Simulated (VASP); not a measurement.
A run of VASP 6.6.1:

Contents of INCAR:

```
ALGO = Normal ; EDIFF = 1E-6
ENCUT = 630 ; GGA = PS
GGA_COMPAT = F ; ISIF = 2
ISMEAR = 0 ; LASPH = T
LCHARG = T ; LELF = T
LREAL = F ; LVHAR = T
LWAVE = F ; NBANDS = 26
NELM = 120 ; PREC = Accurate
SIGMA = 0.15
```

File KPOINTS:

```
k-points
0
Gamma
  16 16 14
```

POSCAR

```
HgPd
1.0
    3.0299525574     -0.0302995256      0.0000000000
   -0.0302995256      3.0299525574      0.0000000000
    0.0000000000      0.0000000000      3.6920000000
Hg Pd
1 1
Direct
    0.0000000000      0.0000000000      0.0000000000
    0.5000000000      0.5000000000      0.5000000000
```

Potentials or basis: VASP PAW PBE potentials, release 64 (Hg_sv_GW, Pd_sv_GW).

Launch:

```sh
$ cat potpaw_PBE.64/Hg_sv_GW/POTCAR potpaw_PBE.64/Pd_sv_GW/POTCAR > POTCAR
$ mpirun -np 1 vasp_std > vasp.out
```

Hardware: 1 thread of Intel(R) Xeon(R) Platinum 8488C (Sapphire Rapids) (shared host).

How long does it take, and how much memory?

Run time: 6.6 min on 1 thread of Intel(R) Xeon(R) Platinum 8488C (Sapphire Rapids), on a shared host, peak memory 0.94 GiB. Counts: scf iterations 13, k points 584.
